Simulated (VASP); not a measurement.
# TaW2N4 (C2/m) in VASP: a series of runs, part 2 of 2

VASP 6.6.1. Earlier steps stand in the parts before.

### 5 Single point, PBE

This run uses another cell than the first one, of 10.83 Å³/atom.

INCAR reads:

```
PREC     = Accurate       # precision mode
ENCUT    = 600            # plane-wave cutoff, eV
EDIFF    = 1E-6           # SCF threshold, eV
ISMEAR   = 0              # smearing method
SIGMA    = 0.1            # smearing width, eV
LREAL    = False          # projectors in reciprocal space
LASPH    = True           # aspherical terms in the spheres
NELM     = 120            # most SCF steps
ALGO     = Normal         # electronic algorithm
ISIF     = 2              # what is computed and relaxed
LWAVE    = False          # write WAVECAR
LCHARG   = False          # write CHGCAR
GGA      = PE             # functional
NBANDS   = 38             # bands
GGA_COMPAT= False
```

KPOINTS reads:

```
regular mesh
0
Gamma
  4 4 4
```

POSCAR reads:

```
TaW2N4
1.0
    3.0684836960     -2.9542977961      0.0000000000
    3.0684836960      2.9542977961      0.0000000000
   -3.0441557970      0.0000000000      4.1809972922
Ta W N
1 2 4
Direct
    0.0000000000      0.0000000000      0.5000000000
    0.7248328007      0.2751671993      0.0000000000
    0.2751671993      0.7248328007      0.0000000000
    0.7615660841      0.7615660841      0.9831838963
    0.2384339159      0.2384339159      0.0168161037
    0.5000000000      0.0000000000      0.5000000000
    0.0000000000      0.5000000000      0.5000000000
```

Potentials or basis: VASP PAW PBE potentials, release 64 (Ta_pv, W_sv, N).

Launch:

```sh
> cat potpaw_PBE.64/Ta_pv/POTCAR potpaw_PBE.64/W_sv/POTCAR potpaw_PBE.64/N/POTCAR > POTCAR
> mpirun -np 1 vasp_std > vasp.out
```

OUTCAR:

```text
PREC = Accurate
   ENCUT = 600
   EDIFF = 1E-6
   ISMEAR = 0
   LREAL = False
   LASPH = True
   NELM = 120
   ISIF = 2
   GGA = PE

 ion  position               nearest neighbor table
   1  0.000  0.000  0.500-   6 2.13   7 2.13   7 2.13   6 2.13   5 2.16   4 2.16   2 2.92   2 2.92
                             3 2.92   3 2.92   3 3.05   2 3.05   3 3.05   2 3.05
   2  0.725  0.275  0.000-   7 2.10   6 2.10   4 2.12   5 2.12   5 2.15   4 2.15   3 2.66   1 2.92
                             1 2.92   1 3.05   1 3.05   3 3.08   3 3.08   3 3.25
   3  0.275  0.725  0.000-   6 2.10   7 2.10   4 2.12   5 2.12   5 2.15   4 2.15   2 2.66   1 2.92
                             1 2.92   1 3.05   1 3.05   2 3.08   2 3.08   2 3.25
   4  0.762  0.762  0.983-   2 2.12   3 2.12   3 2.15   2 2.15   1 2.16
   5  0.238  0.238  0.017-   2 2.12   3 2.12   3 2.15   2 2.15   1 2.16
   6  0.500  0.000  0.500-   2 2.10   3 2.10   1 2.13   1 2.13
   7  0.000  0.500  0.500-   3 2.10   2 2.10   1 2.13   1 2.13

  LATTYP: Found a base centered monoclinic cell.
 ALAT       =     6.1369673920
 B/A-ratio  =     0.9627875162
 C/A-ratio  =     0.8427306315
 COS(beta)  =    -0.5886054511

  Lattice vectors:

 A1 = (   3.0684836960,  -2.9542977961,   0.0000000000)
 A2 = (   3.0684836960,   2.9542977961,   0.0000000000)
 A3 = (  -3.0441557970,   0.0000000000,   4.1809972922)

Analysis of symmetry for initial positions (statically):
=====================================================================
 Subroutine PRICEL returns:
 Original cell was already a primitive cell.

 Routine SETGRP: Setting up the symmetry group for a
 base centered monoclinic supercell.

 Subroutine GETGRP returns: Found  4 space group operations
 (whereof  4 operations were pure point group operations)
 out of a pool of  4 trial point group operations.

The static configuration has the point symmetry C_2h.

Analysis of symmetry for dynamics (positions and initial velocities):
=====================================================================
[... 143 lines left out ...]
   LORBIT       =      0    0 simple, 1 ext, 2 COOP (PROOUT), +10 PAW based schemes
   GGA     = PE    functional components
   LHFCALC =     F    Hartree Fock is set to
   AEXX    =    0.0000 exact exchange contribution
   IVDW    =     0    specifies the selected vdW correction
   LEPSILON=     F    determine dielectric tensor
   LRPA    =     F    only Hartree local field effects (RPA)
 non-spin polarized calculation
 Gauss-broadening in eV      SIGMA  =   0.10
  energy-cutoff  :      600.00
  volume of cell :       75.80
 maximum number of plane-waves:      2548
 NGX is ok and might be reduce to    36

 number of electron      59.0000003 magnetization

 Free energy of the ion-electron system (eV)
  ---------------------------------------------------
  ext. energy  EPLUGINS =         0.00000000
  ---------------------------------------------------
  free energy    TOTEN  =       -74.45876768 eV

  energy without entropy =      -74.45364384  energy(sigma->0) =      -74.45620576

 E-fermi :   9.2875     XC(G=0): -12.8698

 val. band max:        9.2752826410   @ k =  -0.2500   0.2500   0.0000
 cond. band min:       9.3491663514   @ k =  -0.2500   0.0000   0.2500
 fundamental gap:      0.0738837105
 Fermi energy:         9.2875178347

 k-point     1 :       0.0000    0.0000    0.0000
  band No.  band energies     occupation
      1     -66.3132      2.00000
      2     -66.2526      2.00000
      3     -30.8316      2.00000
      4     -30.6864      2.00000
      5     -30.6038      2.00000
      6     -30.4928      2.00000
[... 973 lines left out ...]
     37      13.0189      0.00000
     38      15.2952      0.00000

------------------------ aborting loop because EDIFF is reached ----------------------------------------

  FORCE on cell =-STRESS in cart. coord.  units (eV):
  Direction    XX          YY          ZZ          XY          YZ          ZX
  --------------------------------------------------------------------------------------
  -------------------------------------------------------------------------------------
  Total       -0.5319231      0.7907423      0.4775308      0.0000000      0.0000000      0.0377561
  in kB      -11.2427207     16.7131217     10.0930859      0.0000000      0.0000000      0.7980135
  external PRESSURE =       5.1878290 kB  Pullay stress =       0.0000000 kB

 VOLUME and BASIS-vectors are now :
 -----------------------------------------------------------------------------
  energy-cutoff  :      600.00
  volume of cell :       75.80
      direct lattice vectors                 reciprocal lattice vectors
     3.068483696 -2.954297796  0.000000000     0.162946931 -0.169244956  0.118640556
     3.068483696  2.954297796  0.000000000     0.162946931  0.169244956  0.118640556
    -3.044155797  0.000000000  4.180997292     0.000000000  0.000000000  0.239177385

 POSITION                                       TOTAL-FORCE (eV/Angst)
 -----------------------------------------------------------------------------------
     -1.52208      0.00000      2.09050         0.000000      0.000000      0.000000
      3.06848     -1.32845      0.00000         0.000000     -0.101050     -0.000000
      3.06848      1.32845      0.00000         0.000000      0.101050      0.000000
      1.68074      0.00000      4.11069         0.034401      0.000000     -0.151548
      1.41207      0.00000      0.07031        -0.034401      0.000000      0.151548
      0.01216     -1.47715      2.09050         0.000000      0.000000      0.000000
      0.01216      1.47715      2.09050         0.000000      0.000000      0.000000
 -----------------------------------------------------------------------------------
    total drift:                                0.000000      0.000000     -0.000000

  FREE ENERGIE OF THE ION-ELECTRON SYSTEM (eV)
  ---------------------------------------------------
  free  energy   TOTEN  =       -74.4587676759 eV

  energy  without entropy=      -74.4536438431  energy(sigma->0) =      -74.45620576
```

OSZICAR:

```text
N       E                     dE             d eps       ncg     rms          rms(c)
DAV:   1     0.708168828723E+03    0.70817E+03   -0.35999E+04  1832   0.188E+03
DAV:   2    -0.269717228110E+02   -0.73514E+03   -0.71225E+03  1940   0.562E+02
DAV:   3    -0.854576760138E+02   -0.58486E+02   -0.56729E+02  2180   0.151E+02
DAV:   4    -0.871411982574E+02   -0.16835E+01   -0.16679E+01  2328   0.241E+01
DAV:   5    -0.871627679586E+02   -0.21570E-01   -0.21541E-01  2170   0.279E+00    0.530E+01
DAV:   6    -0.752908125170E+02    0.11872E+02   -0.78089E+01  2296   0.460E+01    0.182E+01
DAV:   7    -0.746453270699E+02    0.64549E+00   -0.71924E+00  2198   0.136E+01    0.133E+01
DAV:   8    -0.744821590952E+02    0.16317E+00   -0.96077E-01  2158   0.642E+00    0.196E+00
DAV:   9    -0.744605559396E+02    0.21603E-01   -0.96272E-02  2290   0.200E+00    0.581E-01
DAV:  10    -0.744587251114E+02    0.18308E-02   -0.12474E-02  2402   0.660E-01    0.257E-01
DAV:  11    -0.744586561507E+02    0.68961E-04   -0.17400E-03  2170   0.287E-01    0.138E-01
DAV:  12    -0.744587550520E+02   -0.98901E-04   -0.40851E-04  2390   0.121E-01    0.434E-02
DAV:  13    -0.744587637203E+02   -0.86683E-05   -0.64520E-05  2200   0.492E-02    0.117E-02
DAV:  14    -0.744587675960E+02   -0.38756E-05   -0.11449E-05  1900   0.180E-02    0.381E-03
DAV:  15    -0.744587676759E+02   -0.79949E-07   -0.16749E-06  1568   0.772E-03
   1 F= -.74458768E+02 E0= -.74456206E+02  d E =-.512383E-02
```

It took 2.4 min on 1 thread of Intel Xeon 8481C, shared host; peak memory 0.27 GiB.

Results:

* Free energy: -74.4588 eV
* Pressure: 0.5 GPa
* Largest force: 0.155 eV/Å
* Band gap on the k mesh: zero (an odd number of electrons rules out a gap without spin polarisation)

Forces on the atoms (eV/Å):
```
Ta   0.000  0.000  0.000
W    0.000 -0.101  0.000
W    0.000  0.101  0.000
N    0.034  0.000 -0.152
N   -0.034  0.000  0.152
N    0.000  0.000  0.000
N    0.000  0.000  0.000
```

Caveat: the k points lie up to 0.41 Å⁻¹ apart, too coarse for converged energies and pressures of a metal; spin-orbit coupling is left out, which moves the levels of the heavy elements; an odd number of electrons without spin polarisation forces a metal; a magnetic or distorted state may lie lower.

### 6 Overview

```csv
cell,k mesh,cutoff (eV),smearing,gap on the mesh (eV),pressure (GPa),largest force (eV/Å)
"a = 4.131, b = 4.131, c = 4.980 Å, angles 114.7, 114.7, 88.8°, 7 atoms, atomic positions A",8 × 8 × 8,520,gaussian 0.1 eV,none,38.2,0.05
"a = 4.174, b = 4.174, c = 5.042 Å, angles 114.8, 114.8, 88.7°, 7 atoms, atomic positions B",8 × 8 × 8,520,gaussian 0.1 eV,none,23.7,0.04
"a = 5.819, b = 5.819, c = 5.115 Å, angles 112.7, 112.7, 29.8°, 7 atoms, atomic positions C",4 × 4 × 3,600,gaussian 0.15 eV,none,0.6,0.11
"a = 4.260, b = 4.260, c = 5.172 Å, angles 115.1, 115.1, 87.8°, 7 atoms, atomic positions D",4 × 4 × 4,600,gaussian 0.1 eV,none,0.5,0.16
```

Alike in all rows: task single point; level PBE; potentials or basis VASP PAW PBE potentials, release 64 (Ta_pv, W_sv, N); no spin polarisation.

Caveats: some runs use coarse meshes; spin-orbit coupling is left out, which moves the levels of the heavy elements; an odd number of electrons without spin polarisation forces a metal; a magnetic or distorted state may lie lower; the cell stands under pressure (at least some runs).

Total energies depend on the potentials used, so only differences within one code and one set of settings carry meaning.

The gap in the log of VASP goes by the Fermi energy; the results here count the filled bands.